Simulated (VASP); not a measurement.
Here is a VASP 6.6.1 calculation.

INCAR

```
PREC = Accurate ; ENCUT = 500
EDIFF = 1E-6 ; ISMEAR = -1
SIGMA = 0.0406 ; LREAL = F
LASPH = T ; NELM = 120
ALGO = Normal ; ISIF = 2
LWAVE = F ; LCHARG = F
GGA = PE ; NBANDS = 12
GGA_COMPAT = F
```

KPOINTS

```
regular mesh
0
Gamma
  12 12 12
```

Contents of POSCAR:

```
NaB
1.0
    0.0000000000      2.4697190000      2.4697190000
    2.4697190000      0.0000000000      2.4697190000
    2.4697190000      2.4697190000      0.0000000000
Na B
1 1
Direct
    0.0000000000      0.0000000000      0.0000000000
    0.5000000000      0.5000000000      0.5000000000
```

Potentials or basis: VASP PAW PBE potentials, release 64 (Na_pv, B).

Run with:

```console
$ cat potpaw_PBE.64/Na_pv/POTCAR potpaw_PBE.64/B/POTCAR > POTCAR
$ mpirun -np 1 vasp_std > vasp.out
```

Q: Estimate the band gap on the k mesh.

A: Zero (bands 5 and 6 overlap by 3.86 eV).

Q: Estimate the pressure.

A: 11.4 GPa.

Caveat: the cell stands under pressure.

The PBE single point behind this (2 atoms in its input) took 13 s of wall time on one MPI rank of Intel Xeon 8481C. The host was shared with other jobs.
